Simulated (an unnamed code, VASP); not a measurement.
**KLiF2: VASP beside the unnamed code**

File POSCAR:

```
KLiF2
1.0
    1.6223039177      0.9366376036      5.6488965352
   -1.6223039177      0.9366376036      5.6488965352
    0.0000000000     -1.8732752072      5.6488965352
Li K F
1 1 2
Direct
    1.0000000000      0.0000000000      0.0000000000
    0.5000000000      0.5000000000      0.5000000000
    0.2689466835      0.2689466835      0.2689466835
    0.7310533165      0.7310533165      0.7310533165
```

File INCAR.step1:

```
SYSTEM = KLiF2
PREC = Accurate
ENCUT = 520
ISMEAR = 0
SIGMA = 0.01
LREAL = .False.
LASPH = .True.
NELM = 100
NBANDS = 21
GGA = PE
ALGO = Normal
EDIFF = 1E-4
LWAVE = .True.
LCHARG = .False.
```

The input INCAR.step2:

```
SYSTEM = KLiF2
PREC = Accurate
ENCUT = 520
EDIFF = 1E-6
ISMEAR = 0
SIGMA = 0.01
LREAL = .False.
LASPH = .True.
NELM = 100
ALGO = Normal
ISIF = 2
LWAVE = .False.
LCHARG = .False.
METAGGA = R2SCAN
LMIXTAU = .True.
NBANDS = 21
ISTART = 1
```

KPOINTS

```
Automatic mesh
0
Gamma
  8 8 8
  0 0 0
```

Input for the unnamed code:

```yaml
crystal:
  lattice:
    - [1.6223039177, 0.9366376036, 5.6488965352]
    - [-1.6223039177, 0.9366376036, 5.6488965352]
    - [0.0, -1.8732752072, 5.6488965352]
  atoms:
    - { symbol: Li, position: [1.0, 0.0, 0.0] }
    - { symbol: K, position: [0.5, 0.5, 0.5] }
    - { symbol: F, position: [0.2689466835, 0.2689466835, 0.2689466835] }
    - { symbol: F, position: [0.7310533165, 0.7310533165, 0.7310533165] }
kpoints:
  mp_grid: { grid: [8, 8, 8] }
hamiltonian:
  xc: r2scan
scf:
  occupations: { method: fixed }
  n_extra_bands: 5
output:
  forces: true
  stress: true
  eigenvalues: true
```

Alike in both runs: task single point; functional r2SCAN; k mesh 8 × 8 × 8; no spin polarisation.

|  | VASP | unnamed code |
| --- | --- | --- |
| version | VASP 6.6.1 | unnamed code |
| potentials or method | VASP PAW PBE potentials, release 64 (Li_sv, K_sv, F) | plane waves, PAW |
| plane-wave cutoff (eV) | 520 | 500 |
| occupations | gaussian, width 0.01 eV | fixed |
| valence electrons in the cell | 26 | 26 |

```tsv
	VASP	unnamed code	unnamed code less VASP
gap on the k mesh at the Fermi level (eV)	7.47	7.45	-0.021
rms of the force components (eV/Å)	0.021	0.001	-0.0207
```

VASP's potentials were made for PBE, not for r2SCAN. Atom by atom the forces differ by 0.021 eV/Å (rms over components).

Noted on VASP's run: the cutoff is under 1.25 times that of the potentials, so the pressure is a little rough.

Cost of the runs:

- unnamed code: 4.4 s of wall time on 2 threads of an Arm Neoverse V1, started by `dft run input.yaml --threads 2 --pin off --max-ram 2764MiB --backend cpu --events-out ev --progress --plain --runs-dir out`.

Each time is that of a single run on a shared host, so it is rough. A run may also have computed things that aren't shown. The unnamed code was a development build. These times show the scale of the cost.
